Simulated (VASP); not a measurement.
# CoSi (Fm-3m) in VASP: further runs, part 2 of 2

VASP 6.6.1.

## Step 3: Relaxation of cell and atoms, PBE

File INCAR:

```
PREC = Accurate ; ENCUT = 600
EDIFF = 1E-6 ; ISMEAR = 0
SIGMA = 0.1 ; LREAL = F
LASPH = T ; NELM = 80
ALGO = Normal ; ISIF = 3
LWAVE = F ; LCHARG = F
GGA = PE ; IBRION = 2
NSW = 100 ; EDIFFG = -0.01
```

File KPOINTS:

```
regular mesh
0
Gamma
  20 20 20
```

File POSCAR:

```
CoSi
1.0
    0.0000000000      2.3304890702      2.3304890702
    2.3304890702      0.0000000000      2.3304890702
    2.3304890702      2.3304890702      0.0000000000
Co Si
1 1
Direct
    0.0000000000      0.0000000000      0.0000000000
    0.5000000000      0.5000000000      0.5000000000
```

Potentials or basis: VASP PAW PBE potentials, release 64 (Co, Si).

The run is started by

```console
$ cat potpaw_PBE.64/Co/POTCAR potpaw_PBE.64/Si/POTCAR > POTCAR
$ mpirun -np 1 vasp_std > vasp.out
```

OUTCAR:

```text
PREC = Accurate
   ENCUT = 600
   EDIFF = 1E-6
   ISMEAR = 0
   LREAL = F
   LASPH = T
   NELM = 80
   ISIF = 3
   GGA = PE
   IBRION = 2
   NSW = 100
   EDIFFG = -0.01

 ion  position               nearest neighbor table
   1  0.000  0.000  0.000-   2 2.33   2 2.33   2 2.33   2 2.33   2 2.33   2 2.33
   2  0.500  0.500  0.500-   1 2.33   1 2.33   1 2.33   1 2.33   1 2.33   1 2.33

  LATTYP: Found a face centered cubic cell.
 ALAT       =     4.6609781404

  Lattice vectors:

 A1 = (   0.0000000000,   2.3304890702,   2.3304890702)
 A2 = (   2.3304890702,   0.0000000000,   2.3304890702)
 A3 = (   2.3304890702,   2.3304890702,   0.0000000000)

Analysis of symmetry for initial positions (statically):
=====================================================================
 Subroutine PRICEL returns:
 Original cell was already a primitive cell.

 Routine SETGRP: Setting up the symmetry group for a
 face centered cubic supercell.

 Subroutine GETGRP returns: Found 48 space group operations
 (whereof 48 operations were pure point group operations)
 out of a pool of 48 trial point group operations.

The static configuration has the point symmetry O_h .

Analysis of symmetry for dynamics (positions and initial velocities):
=====================================================================
 Subroutine PRICEL returns:
 Original cell was already a primitive cell.

 Routine SETGRP: Setting up the symmetry group for a
 face centered cubic supercell.

 Subroutine GETGRP returns: Found 48 space group operations
 (whereof 48 operations were pure point group operations)
 out of a pool of 48 trial point group operations.

The dynamic configuration has the point symmetry O_h .

 Subroutine INISYM returns: Found 48 space group operations
 (whereof 48 operations are pure point group operations),
 and found     1 'primitive' translations

----------------------------------------------------------------------------------------

                                     Primitive cell

  volume of cell :      25.3146

  direct lattice vectors                    reciprocal lattice vectors
     0.000000000  2.330489070  2.330489070    -0.214547241  0.214547241  0.214547241
     2.330489070  0.000000000  2.330489070     0.214547241 -0.214547241  0.214547241
     2.330489070  2.330489070  0.000000000     0.214547241  0.214547241 -0.214547241

  length of vectors
     3.295809250  3.295809250  3.295809250     0.371606722  0.371606722  0.371606722

  position of ions in fractional coordinates (direct lattice)
     0.000000000  0.000000000  0.000000000
     0.500000000  0.500000000  0.500000000

  ion indices of the primitive-cell ions
   primitive index   ion index
                 1           1
                 2           2

----------------------------------------------------------------------------------------

 KPOINTS: regular mesh

Automatic generation of k-mesh.
 Grid dimensions read from file:
 generate k-points for:   20   20   20

 Generating k-lattice:

  Cartesian coordinates                     Fractional coordinates (reciprocal lattice)
    -0.010727362  0.010727362  0.010727362     0.050000000  0.000000000  0.000000000
     0.010727362 -0.010727362  0.010727362     0.000000000  0.050000000  0.000000000
     0.010727362  0.010727362 -0.010727362     0.000000000  0.000000000  0.050000000

  Length of vectors
     0.018580336  0.018580336  0.018580336

  Shift w.r.t. Gamma in fractional coordinates (k-lattice)
     0.000000000  0.000000000  0.000000000

 Subroutine IBZKPT returns following result:
 ===========================================

 Found    256 irreducible k-points:

 Following reciprocal coordinates:
            Coordinates               Weight
  0.000000  0.000000  0.000000      1.000000
  0.050000  0.000000  0.000000      8.000000
  0.100000  0.000000  0.000000      8.000000
  0.150000  0.000000  0.000000      8.000000
  0.200000  0.000000  0.000000      8.000000
  0.250000  0.000000  0.000000      8.000000
[... 16 lines left out ...]
 -0.400000  0.050000  0.000000     24.000000
 -0.350000  0.050000  0.000000     24.000000
 [... further k-points ...]
   k-points           NKPTS =    256   k-points in BZ     NKDIM =    256   number of bands    NBANDS=     10
   number of dos      NEDOS =    301   number of ions     NIONS =      2
   total plane-waves  NPLWV =  21952
   dimension x,y,z NGX =    28 NGY =   28 NGZ =   28
   dimension x,y,z NGXF=    56 NGYF=   56 NGZF=   56
   ions per type =               1   1
   NGX,Y,Z   is equivalent  to a cutoff of  14.12, 14.12, 14.12 a.u.
   NGXF,Y,Z  is equivalent  to a cutoff of  28.25, 28.25, 28.25 a.u.
 SYSTEM =  unknown system
   PREC   = accura    normal or accurate (medium, high low for compatibility)
   ISTART =      0    job   : 0-new  1-cont  2-samecut
   ICHARG =      2    charge: 1-file 2-atom 10-const
   ISPIN  =      1    spin polarized calculation?
   LNONCOLLINEAR =      F non collinear calculations
   LSORBIT =      F    spin-orbit coupling
   LASPH  =      T    aspherical Exc in radial PAW
   ENCUT  =  600.0 eV  44.10 Ry    6.64 a.u.   6.58  6.58  6.58*2*pi/ulx,y,z
   NELM   =     80;   NELMIN=  2; NELMDL= -5     # of ELM steps
   EDIFF  = 0.1E-05   stopping-criterion for ELM
   LREAL  =      F    real-space projection
   EDIFFG = -.1E-01   stopping-criterion for IOM
   NSW    =    100    number of steps for IOM
   IBRION =      2    ionic relax: 0-MD 1-quasi-New 2-CG
   NFREE  =      1    steps in history (QN), initial steepest desc. (CG)
   ISIF   =      3    stress and relaxation
   ISYM   =      2    0-nonsym 1-usesym 2-fastsym
   POTIM  = 0.5000    time-step for ionic-motion
   TEBEG  =    0.0;   TEEND  =   0.0 temperature during run
   PSTRESS=    0.0 pullay stress
   NELECT =      13.0000    total number of electrons
   NUPDOWN=      -1.0000    fix difference up-down
   EMIN   =  10.00;   EMAX   =-10.00  energy-range for DOS
   EFERMI =   0.00;   METHOD = LEGACY
   ISMEAR =     0;   SIGMA  =   0.10  broadening in eV -4-tet -1-fermi 0-gaus
   EFERMI_NEDOS =   21; number of points for ismear=-14 and -15
   IALGO  =     38    algorithm
   IMIX   =      4    mixing-type and parameters
     AMIX     =   0.40;   BMIX     =  1.00
     AMIX_MAG =   1.60;   BMIX_MAG =  1.00
  volume/ion in A,a.u.               =      12.66        85.42
  Fermi-wavevector in a.u.,A,eV,Ry     =   1.310988  2.477409 23.384208  1.718691
  Thomas-Fermi vector in A             =   2.441481
   LORBIT       =      0    0 simple, 1 ext, 2 COOP (PROOUT), +10 PAW based schemes
   GGA     = PE    functional components
   LHFCALC =     F    Hartree Fock is set to
   AEXX    =    0.0000 exact exchange contribution
   IVDW    =     0    specifies the selected vdW correction
   LEPSILON=     F    determine dielectric tensor
   LRPA    =     F    only Hartree local field effects (RPA)
 conjugate gradient relaxation of ions
 non-spin polarized calculation
 Gauss-broadening in eV      SIGMA  =   0.10
  energy-cutoff  :      600.00
  volume of cell :       25.31
 maximum number of plane-waves:       875
   NGX = 13   NGY = 13   NGZ = 13

 number of electron      12.9999997 magnetization

 Free energy of the ion-electron system (eV)
  ---------------------------------------------------
  ext. energy  EPLUGINS =         0.00000000
  ---------------------------------------------------
  free energy    TOTEN  =       -12.28603610 eV

  energy without entropy =      -12.27893823  energy(sigma->0) =      -12.28248717

 E-fermi :   9.8247     XC(G=0): -12.0376

 val. band max:        9.8203914048   @ k =   0.4500   0.2500   0.0000
 cond. band min:       9.8284404371   @ k =  -0.2500   0.4500   0.2000
 fundamental gap:      0.0080490323
 Fermi energy:         9.8247077312

 k-point     1 :       0.0000    0.0000    0.0000
  band No.  band energies     occupation
      1      -2.3520      2.00000
      2       7.9268      2.00000
      3       7.9268      2.00000
      4       7.9268      2.00000
      5       8.0134      2.00000
      6       8.0134      2.00000
      7      14.2211      0.00000
      8      14.2211      0.00000
      9      14.2211      0.00000
     10      20.5734      0.00000
[... 287 lines left out ...]
 k-point    24 :      -0.3500    0.0500    0.0000
  band No.  band energies     occupation
      1       0.3060      2.00000
      2       5.0233      2.00000
      3       7.0273      2.00000
      4       7.0349      2.00000
      5       8.7051      2.00000
      6       8.7942      2.00000
      7       9.9151      0.20102
      8      14.5916      0.00000
      9      16.2562      0.00000
     10      17.2554      0.00000

 [... further k-points ...]
[... 5 lines left out ...]
  --------------------------------------------------------------------------------------
  -------------------------------------------------------------------------------------
  Total        0.0190217      0.0190217      0.0190217     -0.0000000      0.0000000     -0.0000000
  in kB        1.2038954      1.2038954      1.2038954     -0.0000000      0.0000000     -0.0000000
  external PRESSURE =       1.2038954 kB  Pullay stress =       0.0000000 kB

 VOLUME and BASIS-vectors are now :
 -----------------------------------------------------------------------------
  energy-cutoff  :      600.00
  volume of cell :       25.31
      direct lattice vectors                 reciprocal lattice vectors
     0.000000000  2.330489070  2.330489070    -0.214547241  0.214547241  0.214547241
     2.330489070  0.000000000  2.330489070     0.214547241 -0.214547241  0.214547241
     2.330489070  2.330489070  0.000000000     0.214547241  0.214547241 -0.214547241

 POSITION                                       TOTAL-FORCE (eV/Angst)
 -----------------------------------------------------------------------------------
      0.00000      0.00000      0.00000         0.000000      0.000000     -0.000000
      2.33049      2.33049      2.33049         0.000000     -0.000000      0.000000
 -----------------------------------------------------------------------------------
    total drift:                               -0.000000      0.000000      0.000000

  FREE ENERGIE OF THE ION-ELECTRON SYSTEM (eV)
  ---------------------------------------------------
  free  energy   TOTEN  =       -12.2860361022 eV

  energy  without entropy=      -12.2789382286  energy(sigma->0) =      -12.28248717

 reached required accuracy - stopping structural energy minimisation
```

CONTCAR:

```text
CoSi
   1.00000000000000
     0.0000000000000000    2.3304890702000001    2.3304890702000001
     2.3304890702000001    0.0000000000000000    2.3304890702000001
     2.3304890702000001    2.3304890702000001    0.0000000000000000
  Co              Si
     1     1
Direct
     0.0000000000000000    0.0000000000000000    0.0000000000000000
     0.5000000000000000    0.5000000000000000    0.5000000000000000

  0.00000000E+00  0.00000000E+00  0.00000000E+00
  0.00000000E+00  0.00000000E+00  0.00000000E+00
```

Wall time 73 s (1 thread of Intel Xeon Platinum 8375C at 2.90GHz (Ice Lake), shared host); peak memory 0.23 GiB.

What came out:

```
Free energy             : -12.2860 eV
Pressure after relaxing : 0.1 GPa
Band gap on the k mesh  : zero (an odd number of electrons rules out a gap without spin polarisation)
```

Final structure:
```cif
data_structure
_symmetry_space_group_name_H-M 'P 1'
_symmetry_Int_Tables_number 1
_cell_length_a 3.2958
_cell_length_b 3.2958
_cell_length_c 3.2958
_cell_angle_alpha 60.000
_cell_angle_beta 60.000
_cell_angle_gamma 60.000
_cell_volume 25.31
loop_
_atom_site_label
_atom_site_type_symbol
_atom_site_fract_x
_atom_site_fract_y
_atom_site_fract_z
_atom_site_occupancy
Co1 Co 0.00000 0.00000 0.00000 1
Si1 Si 0.50000 0.50000 0.50000 1
```

Levels at points of the mesh, in eV from the Fermi level:
```tsv
k point	band 3	band 4	band 5	band 6	band 7	band 8	band 9	band 10
(0.00, 0.00, 0.00)	-1.90	-1.90	-1.81	-1.81	4.40	4.40	4.40	10.75
(0.50, 0.00, 0.00)	-2.94	-2.94	-0.89	-0.89	-0.22	6.55	6.55	6.79
(0.50, 0.50, 0.00)	-3.05	-1.36	-0.65	-0.65	0.05	0.05	0.26	4.85
```

Caveat: the relaxation stopped at its first step, so nothing moved; the run has no spin polarisation. Spin polarisation is off, so any magnetic state and its effect on volume and gap are missing.
